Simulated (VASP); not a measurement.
# Na3Li5Cl8 (I4/mmm) in VASP: single point with r2SCAN

Aim: the single point of Na3Li5Cl8 with r2SCAN.

Everything below comes from runs of VASP 6.6.1. Logs are shortened: lines on timing, memory, paths and dates and some standing lists are left out, and cuts for length are marked.

### Step 1. The cell of the first run

It takes space group I4/mmm (No. 139, tetragonal). The conventional cell has a = 7.536 Å, b = 7.536 Å, c = 10.655 Å, α = 90.00°, β = 90.00°, γ = 90.00°. Within 3.4 Å of Cl (site symmetry m2m) lie 3 Li at 2.59 to 2.66 Å and 3 Na at 2.67 to 2.74 Å. Within 3.5 Å of Cl (site symmetry -4m2) lie 2 Na at 2.66 Å and 4 Li at 2.66 Å. Within 3.4 Å of Cl (site symmetry 4mm) lie 5 Li at 2.59 to 2.67 Å and 1 Na at 2.73 Å. Li (site symmetry 2/m) has 6 Cl at 2.66 to 2.67 Å within 3.5 Å. Li (site symmetry 4/mmm) has 6 Cl at 2.59 Å within 3.4 Å. Na (site symmetry mmm) has 6 Cl at 2.66 to 2.67 Å within 3.5 Å. Na (site symmetry 4/mmm) has 6 Cl at 2.73 to 2.74 Å within 3.6 Å.

### Step 2. Single point, r2SCAN

The input, POSCAR:

```
Na3Li5Cl8
1.0
    0.0000000000      5.3289777765      5.3289777765
    5.3272589867      0.0000000000      5.3289777765
    5.3272589867      5.3289777765      0.0000000000
Cl Li Na
8 5 3
Direct
    0.2430773353      0.2430773353      0.2569226647
    0.2500000000      0.2500000000      0.7500000000
    0.2434144476      0.7565855524      0.2565855524
    0.2430773353      0.7569226647      0.7430773353
    0.7569226647      0.2430773353      0.2569226647
    0.7565855524      0.2434144476      0.7434144476
    0.7500000000      0.7500000000      0.2500000000
    0.7569226647      0.7569226647      0.7430773353
    0.0000000000      0.0000000000      0.0000000000
    0.0000000000      0.0000000000      0.5000000000
    0.0000000000      0.5000000000      0.5000000000
    0.5000000000      0.0000000000      0.0000000000
    0.5000000000      0.5000000000      0.5000000000
    0.0000000000      0.5000000000      0.0000000000
    0.5000000000      0.0000000000      0.5000000000
    0.5000000000      0.5000000000      0.0000000000
```

The input, INCAR.step1:

```
SYSTEM = Na3Li5Cl8
ALGO = Normal
EDIFF = 1E-5
ENCUT = 830
GGA = PE
GGA_COMPAT = .FALSE.
ISMEAR = -1
LASPH = .TRUE.
LCHARG = .FALSE.
LREAL = .FALSE.
LWAVE = .TRUE.
NBANDS = 60
NELM = 120
PREC = Accurate
SIGMA = 0.01
```

The input, INCAR.step2:

```
SYSTEM = Na3Li5Cl8
ALGO = Normal
EDIFF = 1E-6
ENCUT = 830
GGA_COMPAT = .FALSE.
ISIF = 2
ISMEAR = -1
ISTART = 1
LASPH = .TRUE.
LCHARG = .TRUE.
LELF = .TRUE.
LMIXTAU = .TRUE.
LREAL = .FALSE.
LVHAR = .TRUE.
LWAVE = .FALSE.
METAGGA = R2SCAN
NBANDS = 60
NELM = 120
PREC = Accurate
SIGMA = 0.01
```

The input, KPOINTS:

```
k-points
0
G
  4 4 4
  0 0 0
```

Potentials or basis: VASP PAW PBE potentials, release 64 (Cl, Li_sv, Na_pv).

Launch:

```bash
$ cat potpaw_PBE.64/Cl/POTCAR potpaw_PBE.64/Li_sv/POTCAR potpaw_PBE.64/Na_pv/POTCAR > POTCAR
$ cp INCAR.step1 INCAR
$ mpirun -np 1 vasp_std > vasp.out
$ cp INCAR.step2 INCAR
$ mpirun -np 1 vasp_std > vasp.out
```

OUTCAR:

```text
SYSTEM = Na3Li5Cl8
   EDIFF = 1E-6
   ENCUT = 830
   ISIF = 2
   ISMEAR = -1
   ISTART = 1
   LASPH = .TRUE.
   LREAL = .FALSE.
   METAGGA = R2SCAN
   NELM = 120
   PREC = Accurate

 ion  position               nearest neighbor table
   1  0.243  0.243  0.257-  10 2.59  14 2.67  15 2.67
   2  0.250  0.250  0.750-  14 2.66  15 2.66
   3  0.243  0.757  0.257-  10 2.59
   4  0.243  0.757  0.743-  10 2.59  14 2.67  15 2.67
   5  0.757  0.243  0.257-  10 2.59  14 2.67  15 2.67
   6  0.757  0.243  0.743-  10 2.59
   7  0.750  0.750  0.250-  14 2.66  15 2.66
   8  0.757  0.757  0.743-  10 2.59  14 2.67  15 2.67
   9  0.000  0.000  0.000-
  10  0.000  0.000  0.500-   1 2.59   4 2.59   5 2.59   8 2.59   6 2.59   3 2.59
  11  0.000  0.500  0.500-
  12  0.500  0.000  0.000-
  13  0.500  0.500  0.500-
  14  0.000  0.500  0.000-   2 2.66   7 2.66   4 2.67   5 2.67   1 2.67   8 2.67
  15  0.500  0.000  0.500-   2 2.66   7 2.66   4 2.67   5 2.67   1 2.67   8 2.67
  16  0.500  0.500  0.000-

  LATTYP: Found a body centered tetragonal cell.
 ALAT       =     7.5363126451
 C/A-ratio  =     1.4137574269

  Lattice vectors:

 A1 = (  -5.3272589867,   0.0000000000,  -5.3289777765)
 A2 = (  -5.3272589867,   0.0000000000,   5.3289777765)
 A3 = (   5.3272589867,   5.3289777765,   0.0000000000)

Analysis of symmetry for initial positions (statically):
=====================================================================
 Subroutine PRICEL returns:
 Original cell was already a primitive cell.

 Routine SETGRP: Setting up the symmetry group for a
 body centered tetragonal supercell.

 Subroutine GETGRP returns: Found 16 space group operations
 (whereof  4 operations were pure point group operations)
 out of a pool of 16 trial point group operations.

The static configuration has the point symmetry C_2h.
 The point group associated with its full space group is D_4h.

Analysis of symmetry for dynamics (positions and initial velocities):
=====================================================================
 Subroutine PRICEL returns:
 Original cell was already a primitive cell.

 Routine SETGRP: Setting up the symmetry group for a
 body centered tetragonal supercell.

 Subroutine GETGRP returns: Found 16 space group operations
 (whereof  4 operations were pure point group operations)
 out of a pool of 16 trial point group operations.

The dynamic configuration has the point symmetry C_2h.
[... 119 lines left out ...]
   NSW    =      0    number of steps for IOM
   IBRION =     -1    ionic relax: 0-MD 1-quasi-New 2-CG
   NFREE  =      0    steps in history (QN), initial steepest desc. (CG)
   ISIF   =      2    stress and relaxation
   ISYM   =      2    0-nonsym 1-usesym 2-fastsym
   POTIM  = 0.5000    time-step for ionic-motion
   TEBEG  =    0.0;   TEEND  =   0.0 temperature during run
   PSTRESS=    0.0 pullay stress
   NELECT =      92.0000    total number of electrons
   NUPDOWN=      -1.0000    fix difference up-down
   EMIN   =  10.00;   EMAX   =-10.00  energy-range for DOS
   EFERMI =   0.00;   METHOD = LEGACY
   ISMEAR =    -1;   SIGMA  =   0.01  broadening in eV -4-tet -1-fermi 0-gaus
   EFERMI_NEDOS =   21; number of points for ismear=-14 and -15
   IALGO  =     38    algorithm
   IMIX   =      4    mixing-type and parameters
     AMIX     =   0.40;   BMIX     =  1.00
     AMIX_MAG =   1.60;   BMIX_MAG =  1.00
  volume/ion in A,a.u.               =      18.91       127.61
  Fermi-wavevector in a.u.,A,eV,Ry     =   1.100855  2.080315 16.488661  1.211882
  Thomas-Fermi vector in A             =   2.237273
   LORBIT       =      0    0 simple, 1 ext, 2 COOP (PROOUT), +10 PAW based schemes
   METAGGA = R2SCAN    functional components
   LHFCALC =     F    Hartree Fock is set to
   AEXX    =    0.0000 exact exchange contribution
   IVDW    =     0    specifies the selected vdW correction
   LEPSILON=     F    determine dielectric tensor
   LRPA    =     F    only Hartree local field effects (RPA)
 non-spin polarized calculation
  energy-cutoff  :      830.00
  volume of cell :      302.57
 maximum number of plane-waves:     16474
 NGX is ok and might be reduce to    72

 number of electron      91.9999990 magnetization

 Free energy of the ion-electron system (eV)
  ---------------------------------------------------
  ext. energy  EPLUGINS =         0.00000000
  ---------------------------------------------------
  free energy    TOTEN  =      -103.84294236 eV

  energy without entropy =     -103.84294236  energy(sigma->0) =     -103.84294236

 E-fermi :  -0.1436     XC(G=0):  -8.9546

 val. band max:       -0.3905367085   @ k =   0.0000   0.0000   0.0000
 cond. band min:       6.2505859698   @ k =   0.0000   0.0000   0.0000
 fundamental gap:      6.6411226783
 Fermi energy:        -0.1435608003

 k-point     1 :       0.0000    0.0000    0.0000
  band No.  band energies     occupation
      1     -45.4782      2.00000
      2     -45.4777      2.00000
      3     -45.4777      2.00000
      4     -45.4772      2.00000
      5     -45.0913      2.00000
      6     -21.9015      2.00000
[... 782 lines left out ...]
     57       9.9382      0.00000
     58       9.9417      0.00000
 [bands above 58 left out]

------------------------ aborting loop because EDIFF is reached ----------------------------------------

  FORCE on cell =-STRESS in cart. coord.  units (eV):
  Direction    XX          YY          ZZ          XY          YZ          ZX
  --------------------------------------------------------------------------------------
  -------------------------------------------------------------------------------------
  Total       -0.4366029     -0.4527663     -0.4527663     -0.0000000      0.0000000      0.0000000
  in kB       -2.3119349     -2.3975246     -2.3975246     -0.0000000      0.0000000      0.0000000
  external PRESSURE =      -2.3689947 kB  Pullay stress =       0.0000000 kB

 VOLUME and BASIS-vectors are now :
 -----------------------------------------------------------------------------
  energy-cutoff  :      830.00
  volume of cell :      302.57
      direct lattice vectors                 reciprocal lattice vectors
     0.000000000  5.328977777  5.328977777    -0.093856897  0.093826625  0.093826625
     5.327258987  0.000000000  5.328977777     0.093856897 -0.093826625  0.093826625
     5.327258987  5.328977777  0.000000000     0.093856897  0.093826625 -0.093826625

 POSITION                                       TOTAL-FORCE (eV/Angst)
 -----------------------------------------------------------------------------------
      2.66363      2.66449      2.59071         0.000000      0.000000     -0.012774
      5.32726      5.32898      2.66449         0.000000     -0.000000     -0.000000
      5.39742      2.66449      5.32898         0.003428      0.000000     -0.000000
      7.99089      5.25520      5.32898         0.000000     -0.012774     -0.000000
      2.66363      5.40276      5.32898         0.000000      0.012774     -0.000000
      5.25709      7.99347      5.32898        -0.003428      0.000000     -0.000000
[... 8 lines left out ...]
      2.66363      5.32898      2.66449         0.000000      0.000000     -0.000000
      2.66363      2.66449      5.32898         0.000000     -0.000000     -0.000000
 -----------------------------------------------------------------------------------
    total drift:                               -0.000000      0.000000      0.000000

  FREE ENERGIE OF THE ION-ELECTRON SYSTEM (eV)
  ---------------------------------------------------
  free  energy   TOTEN  =      -103.8429423608 eV

  energy  without entropy=     -103.8429423608  energy(sigma->0) =     -103.84294236
```

Run time: 87 min. Hardware: 1 thread of Intel Xeon 6975P-C (Granite Rapids), shared host; peak memory 1.1 GiB.

What came out:

```yaml
Free_energy: -103.8429 eV
Pressure: -0.2 GPa
Largest_force: 0.013 eV/Å
Band_gap_on_the_k_mesh: 6.64 eV
```

Forces in eV/Å, atoms in the order of the input:
```
Cl   0.000  0.000 -0.013
Cl   0.000  0.000  0.000
Cl   0.003  0.000  0.000
Cl   0.000 -0.013  0.000
Cl   0.000  0.013  0.000
Cl  -0.003  0.000  0.000
Cl   0.000  0.000  0.000
Cl   0.000  0.000  0.013
Li   0.000  0.000  0.000
Li   0.000  0.000  0.000
Li   0.000  0.000  0.000
Li   0.000  0.000  0.000
Li   0.000  0.000  0.000
Na   0.000  0.000  0.000
Na   0.000  0.000  0.000
Na   0.000  0.000  0.000
```

Levels at points of the mesh, in eV from the valence-band top:
| k point | band 44 | band 45 | band 46 | band 47 | band 48 | band 49 |
| --- | --- | --- | --- | --- | --- | --- |
| (0.00, 0.00, 0.00) | 0.00 | 0.00 | 0.00 | 6.64 | 7.43 | 7.53 |
| (0.50, 0.00, 0.00) | -0.15 | -0.15 | -0.15 | 7.65 | 7.80 | 8.74 |
| (0.50, 0.50, 0.00) | -0.31 | -0.27 | -0.26 | 8.67 | 8.80 | 8.88 |
| (0.00, 0.50, 0.50) | -0.30 | -0.27 | -0.27 | 8.52 | 8.62 | 8.72 |

Caveat: the PAW data sets were made with another functional, which shifts forces and pressure a little. A k mesh can miss the band edges.
